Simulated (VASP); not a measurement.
# YbRu2Au2 (I4/mmm) in VASP: single point with PBE

Aim: the single point of YbRu2Au2 with PBE.

Everything below comes from runs of VASP 6.6.1. Logs are shortened: lines on timing, memory, paths and dates and some standing lists are left out, and cuts for length are marked.

## 1. The cell of the first run

Symmetry: I4/mmm, No. 139, tetragonal system. The conventional cell has a = 4.202 Å, b = 4.202 Å, c = 9.760 Å, α = 90.00°, β = 90.00°, γ = 90.00°. Au (site symmetry 4mm) has 4 Ru at 2.43 Å and 1 Au at 2.44 Å and 4 Yb at 3.21 Å within 3.3 Å. Within 3.3 Å of Ru (site symmetry -4m2) lie 4 Au at 2.43 Å and 4 Ru at 2.97 Å and 4 Yb at 3.22 Å. Yb (site symmetry 4/mmm) has 10 Au at 3.21 to 3.66 Å and 8 Ru at 3.22 Å and 4 Yb at 4.20 Å within 4.3 Å.

## 2. Single point, PBE

File INCAR:

```
PREC = Accurate
ENCUT = 600
EDIFF = 1E-6
ISMEAR = -1
SIGMA = 0.1
LREAL = False
LASPH = True
NELM = 200
ALGO = Normal
ISIF = 2
LWAVE = False
LCHARG = False
GGA = PE
NBANDS = 45
GGA_COMPAT = False
LMAXMIX = 6
```

File KPOINTS:

```
Automatic mesh
0
Gamma
  6 6 6
```

File POSCAR:

```
YbRu2Au2
1.0
    0.0000000000      4.2015330000      0.0000000000
    4.2015330000      0.0000000000      0.0000000000
    2.1007660000      2.1007660000     -4.8797960000
Au Ru Yb
2 2 1
Direct
    0.3750000000      0.3750000000      0.2500000000
    0.6250000000      0.6250000000      0.7500000000
    0.7500000000      0.2500000000      0.5000000000
    0.2500000000      0.7500000000      0.5000000000
    0.0000000000      0.0000000000      0.0000000000
```

Potentials or basis: VASP PAW PBE potentials, release 64 (Au, Ru_pv, Yb).

The run is started by

```
cat potpaw_PBE.64/Au/POTCAR potpaw_PBE.64/Ru_pv/POTCAR potpaw_PBE.64/Yb/POTCAR > POTCAR
mpirun -np 1 vasp_std > vasp.out
```

OUTCAR:

```text
PREC = Accurate
   ENCUT = 600
   EDIFF = 1E-6
   ISMEAR = -1
   LREAL = False
   LASPH = True
   NELM = 200
   ISIF = 2
   GGA = PE

 ion  position               nearest neighbor table
   1  0.375  0.375  0.250-   3 2.43   4 2.43   4 2.43   3 2.43   2 2.44   5 3.21   5 3.21   5 3.21
                             5 3.21   5 3.66
   2  0.625  0.625  0.750-   3 2.43   4 2.43   4 2.43   3 2.43   1 2.44   5 3.21   5 3.21   5 3.21
                             5 3.21   5 3.66
   3  0.750  0.250  0.500-   1 2.43   2 2.43   1 2.43   2 2.43   4 2.97   4 2.97   4 2.97   4 2.97
                             5 3.22   5 3.22   5 3.22   5 3.22
   4  0.250  0.750  0.500-   1 2.43   2 2.43   1 2.43   2 2.43   3 2.97   3 2.97   3 2.97   3 2.97
                             5 3.22   5 3.22   5 3.22   5 3.22
   5  0.000  0.000  0.000-   1 3.21   2 3.21   2 3.21   2 3.21   1 3.21   1 3.21   2 3.21   1 3.21
                             4 3.22   3 3.22   4 3.22   3 3.22   3 3.22   4 3.22   4 3.22   3 3.22

  LATTYP: Found a body centered tetragonal cell.
 ALAT       =     4.2015330000
 C/A-ratio  =     2.3228645354

  Lattice vectors:

 A1 = (  -2.1007660000,   2.1007670000,   4.8797960000)
 A2 = (   2.1007670000,  -2.1007660000,   4.8797960000)
 A3 = (   2.1007660000,   2.1007660000,  -4.8797960000)

Analysis of symmetry for initial positions (statically):
=====================================================================
 Subroutine PRICEL returns:
 Original cell was already a primitive cell.

 Routine SETGRP: Setting up the symmetry group for a
 body centered tetragonal supercell.

 Subroutine GETGRP returns: Found 16 space group operations
 (whereof 16 operations were pure point group operations)
 out of a pool of 16 trial point group operations.

The static configuration has the point symmetry D_4h.

Analysis of symmetry for dynamics (positions and initial velocities):
=====================================================================
 Subroutine PRICEL returns:
 Original cell was already a primitive cell.

 Routine SETGRP: Setting up the symmetry group for a
 body centered tetragonal supercell.

 Subroutine GETGRP returns: Found 16 space group operations
 (whereof 16 operations were pure point group operations)
 out of a pool of 16 trial point group operations.

The dynamic configuration has the point symmetry D_4h.

 Subroutine INISYM returns: Found 16 space group operations
 (whereof 16 operations are pure point group operations),
 and found     1 'primitive' translations

----------------------------------------------------------------------------------------

                                     Primitive cell

  volume of cell :      86.1425

  direct lattice vectors                    reciprocal lattice vectors
     0.000000000  4.201533000  0.000000000     0.000000000  0.238008365  0.102463275
     4.201533000  0.000000000  0.000000000     0.238008365  0.000000000  0.102463275
     2.100766000  2.100766000 -4.879796000     0.000000000  0.000000000 -0.204926599

  length of vectors
     4.201533000  4.201533000  5.713041622     0.259126812  0.259126812  0.204926599

  position of ions in fractional coordinates (direct lattice)
     0.375000000  0.375000000  0.250000000
     0.625000000  0.625000000  0.750000000
     0.750000000  0.250000000  0.500000000
     0.250000000  0.750000000  0.500000000
     0.000000000  0.000000000  0.000000000

  ion indices of the primitive-cell ions
   primitive index   ion index
                 1           1
                 2           2
                 3           3
                 4           4
                 5           5

----------------------------------------------------------------------------------------

 KPOINTS: Automatic mesh

Automatic generation of k-mesh.
 Grid dimensions read from file:
 generate k-points for:    6    6    6

 Generating k-lattice:

  Cartesian coordinates                     Fractional coordinates (reciprocal lattice)
     0.000000000  0.039668061  0.017077213     0.166666667  0.000000000  0.000000000
     0.039668061  0.000000000  0.017077213     0.000000000  0.166666667  0.000000000
     0.000000000  0.000000000 -0.034154433     0.000000000  0.000000000  0.166666667

  Length of vectors
     0.043187802  0.043187802  0.034154433

  Shift w.r.t. Gamma in fractional coordinates (k-lattice)
     0.000000000  0.000000000  0.000000000

 Subroutine IBZKPT returns following result:
 ===========================================

 Found     30 irreducible k-points:

 Following reciprocal coordinates:
            Coordinates               Weight
  0.000000  0.000000  0.000000      1.000000
  0.166667  0.000000  0.000000      8.000000
  0.333333  0.000000  0.000000      8.000000
  0.500000  0.000000 -0.000000      4.000000
  0.166667  0.166667  0.000000      8.000000
  0.333333  0.166667 -0.000000     16.000000
[... 16 lines left out ...]
 -0.333333 -0.333333  0.166667      4.000000
 -0.166667 -0.333333  0.166667     16.000000
 [... further k-points ...]
   k-points           NKPTS =     30   k-points in BZ     NKDIM =     30   number of bands    NBANDS=     45
   number of dos      NEDOS =    301   number of ions     NIONS =      5
   total plane-waves  NPLWV =  62208
   dimension x,y,z NGX =    36 NGY =   36 NGZ =   48
   dimension x,y,z NGXF=    72 NGYF=   72 NGZF=   96
   ions per type =               2   2   1
   NGX,Y,Z   is equivalent  to a cutoff of  14.24, 14.24, 13.97 a.u.
   NGXF,Y,Z  is equivalent  to a cutoff of  28.49, 28.49, 27.94 a.u.
 SYSTEM =  unknown system
   PREC   = accura    normal or accurate (medium, high low for compatibility)
   ISTART =      0    job   : 0-new  1-cont  2-samecut
   ICHARG =      2    charge: 1-file 2-atom 10-const
   ISPIN  =      1    spin polarized calculation?
   LNONCOLLINEAR =      F non collinear calculations
   LSORBIT =      F    spin-orbit coupling
   LASPH  =      T    aspherical Exc in radial PAW
   ENCUT  =  600.0 eV  44.10 Ry    6.64 a.u.   8.39  8.39 11.41*2*pi/ulx,y,z
   NELM   =    200;   NELMIN=  2; NELMDL= -5     # of ELM steps
   EDIFF  = 0.1E-05   stopping-criterion for ELM
   LREAL  =      F    real-space projection
   EDIFFG = 0.1E-04   stopping-criterion for IOM
   NSW    =      0    number of steps for IOM
   IBRION =     -1    ionic relax: 0-MD 1-quasi-New 2-CG
   NFREE  =      0    steps in history (QN), initial steepest desc. (CG)
   ISIF   =      2    stress and relaxation
   ISYM   =      2    0-nonsym 1-usesym 2-fastsym
   POTIM  = 0.5000    time-step for ionic-motion
   TEBEG  =    0.0;   TEEND  =   0.0 temperature during run
   PSTRESS=    0.0 pullay stress
   NELECT =      74.0000    total number of electrons
   NUPDOWN=      -1.0000    fix difference up-down
   EMIN   =  10.00;   EMAX   =-10.00  energy-range for DOS
   EFERMI =   0.00;   METHOD = LEGACY
   ISMEAR =    -1;   SIGMA  =   0.10  broadening in eV -4-tet -1-fermi 0-gaus
   EFERMI_NEDOS =   21; number of points for ismear=-14 and -15
   IALGO  =     38    algorithm
   IMIX   =      4    mixing-type and parameters
     AMIX     =   0.40;   BMIX     =  1.00
     AMIX_MAG =   1.60;   BMIX_MAG =  1.00
  volume/ion in A,a.u.               =      17.23       116.26
  Fermi-wavevector in a.u.,A,eV,Ry     =   1.556251  2.940888 32.952187  2.421917
  Thomas-Fermi vector in A             =   2.660074
   LORBIT       =      0    0 simple, 1 ext, 2 COOP (PROOUT), +10 PAW based schemes
   GGA     = PE    functional components
   LHFCALC =     F    Hartree Fock is set to
   AEXX    =    0.0000 exact exchange contribution
   IVDW    =     0    specifies the selected vdW correction
   LEPSILON=     F    determine dielectric tensor
   LRPA    =     F    only Hartree local field effects (RPA)
 non-spin polarized calculation
  energy-cutoff  :      600.00
  volume of cell :       86.14
 maximum number of plane-waves:      2911
 NGX is ok and might be reduce to    36

 number of electron      74.0000005 magnetization

 Free energy of the ion-electron system (eV)
  ---------------------------------------------------
  ext. energy  EPLUGINS =         0.00000000
  ---------------------------------------------------
  free energy    TOTEN  =       -24.78550116 eV

  energy without entropy =      -24.48986954  energy(sigma->0) =      -24.63768535

 E-fermi :   8.7744     XC(G=0): -12.6332

 val. band max:        8.7687190097   @ k =  -0.1667   0.1667   0.0000
 cond. band min:       8.7932997966   @ k =   0.3333   0.3333   0.1667
 fundamental gap:      0.0245807869
 Fermi energy:         8.7743826970

 k-point     1 :       0.0000    0.0000    0.0000
  band No.  band energies     occupation
      1     -42.6766      2.00000
      2     -33.8621      2.00000
      3     -33.8621      2.00000
      4     -33.6685      2.00000
      5     -33.6685      2.00000
      6     -33.5894      2.00000
[... 37 lines left out ...]
     44      14.1016      0.00000
     45      14.9956      0.00000

 k-point     2 :       0.1667    0.0000    0.0000
  band No.  band energies     occupation
      1     -42.6764      2.00000
      2     -33.8510      2.00000
      3     -33.8494      2.00000
      4     -33.6834      2.00000
      5     -33.6817      2.00000
      6     -33.5855      2.00000
[... 37 lines left out ...]
     44      13.5946      0.00000
     45      14.6111      0.00000

 k-point     3 :       0.3333    0.0000    0.0000
  band No.  band energies     occupation
      1     -42.6760      2.00000
      2     -33.8192      2.00000
      3     -33.8144      2.00000
      4     -33.7225      2.00000
      5     -33.7176      2.00000
      6     -33.5758      2.00000
[... 37 lines left out ...]
     44      13.6690      0.00000
     45      14.1353      0.00000

 k-point     4 :       0.5000    0.0000   -0.0000
  band No.  band energies     occupation
      1     -42.6758      2.00000
      2     -33.7729      2.00000
      3     -33.7725      2.00000
      4     -33.7663      2.00000
      5     -33.7663      2.00000
      6     -33.5651      2.00000
[... 901 lines left out ...]
     44      13.1105      0.00000
     45      14.3071      0.00000

 k-point    23 :      -0.3333   -0.3333    0.1667
  band No.  band energies     occupation
      1     -42.6754      2.00000
      2     -33.8810      2.00000
      3     -33.8332      2.00000
      4     -33.7087      2.00000
      5     -33.6598      2.00000
      6     -33.5675      2.00000
[... 37 lines left out ...]
     44      12.6364      0.00000
     45      14.4081      0.00000

 k-point    24 :      -0.1667   -0.3333    0.1667
  band No.  band energies     occupation
      1     -42.6758      2.00000
      2     -33.8607      2.00000
      3     -33.7775      2.00000
      4     -33.7615      2.00000
      5     -33.6771      2.00000
      6     -33.5733      2.00000
[... 37 lines left out ...]
     44      13.6738      0.00000
     45      14.0499      0.00000

 [... further k-points ...]

------------------------ aborting loop because EDIFF is reached ----------------------------------------

  FORCE on cell =-STRESS in cart. coord.  units (eV):
  Direction    XX          YY          ZZ          XY          YZ          ZX
  --------------------------------------------------------------------------------------
  -------------------------------------------------------------------------------------
  Total       17.5334863     17.5334863     21.1309299      0.0000000      0.0000022      0.0000022
  in kB      326.1081380    326.1081380    393.0175701      0.0000000      0.0000403      0.0000403
  external PRESSURE =     348.4112820 kB  Pullay stress =       0.0000000 kB

 VOLUME and BASIS-vectors are now :
 -----------------------------------------------------------------------------
  energy-cutoff  :      600.00
  volume of cell :       86.14
      direct lattice vectors                 reciprocal lattice vectors
     0.000000000  4.201533000  0.000000000     0.000000000  0.238008365  0.102463275
     4.201533000  0.000000000  0.000000000     0.238008365  0.000000000  0.102463275
     2.100766000  2.100766000 -4.879796000     0.000000000  0.000000000 -0.204926599

 POSITION                                       TOTAL-FORCE (eV/Angst)
 -----------------------------------------------------------------------------------
      2.10077      2.10077     -1.21995         0.000000      0.000000      2.428604
      4.20153      4.20153     -3.65985        -0.000000     -0.000000     -2.428604
      2.10077      4.20153     -2.43990        -0.000000     -0.000000     -0.000000
      4.20153      2.10077     -2.43990         0.000000      0.000000     -0.000000
      0.00000      0.00000      0.00000         0.000000      0.000000     -0.000000
 -----------------------------------------------------------------------------------
    total drift:                               -0.000000      0.000000     -0.000000

  FREE ENERGIE OF THE ION-ELECTRON SYSTEM (eV)
  ---------------------------------------------------
  free  energy   TOTEN  =       -24.7855011596 eV

  energy  without entropy=      -24.4898695364  energy(sigma->0) =      -24.63768535
```

Wall time 7.4 min (1 thread of Intel Xeon 8481C, shared host); peak memory 0.34 GiB.

Results:

```yaml
Free_energy: -24.7855 eV
Pressure: 34.8 GPa
Largest_force: 2.429 eV/Å
Band_gap_on_the_k_mesh: zero (bands 37 and 38 overlap by 0.70 eV)
```

Forces in eV/Å, atoms in the order of the input:
```
Au   0.000  0.000  2.429
Au   0.000  0.000 -2.429
Ru   0.000  0.000  0.000
Ru   0.000  0.000  0.000
Yb   0.000  0.000  0.000
```

Stress tensor (GPa, compression positive):
```
32.61  0.00  0.00
 0.00 32.61  0.00
 0.00  0.00 39.30
```

Levels at points of the mesh, in eV from the Fermi level:
```
           k point  band 34  band 35  band 36  band 37  band 38  band 39  band 40  band 41
(0.00, 0.00, 0.00)    -0.43    -0.43    -0.21    -0.11     0.93     1.57     1.91     1.91
(0.50, 0.00, 0.00)    -0.47    -0.46    -0.44    -0.43    -0.33     0.38     1.39     1.44
(0.50, 0.50, 0.00)    -0.45    -0.44     0.25     0.34     0.61     0.82     1.02     1.09
(0.00, 0.00, 0.50)    -0.47    -0.34    -0.34    -0.17     0.45     0.93     1.89     1.89
```

Caveat: the stress differs along the axes, from 33 to 39 GPa; spin-orbit coupling is left out, which moves the levels of the heavy elements; forces of over 1 eV/Å act on the atoms, so gaps and moduli don't describe the material at rest. Spin polarisation is off, so any magnetic state and its effect on volume and gap are missing.

The gap in the log of VASP goes by the Fermi energy; the results here count the filled bands.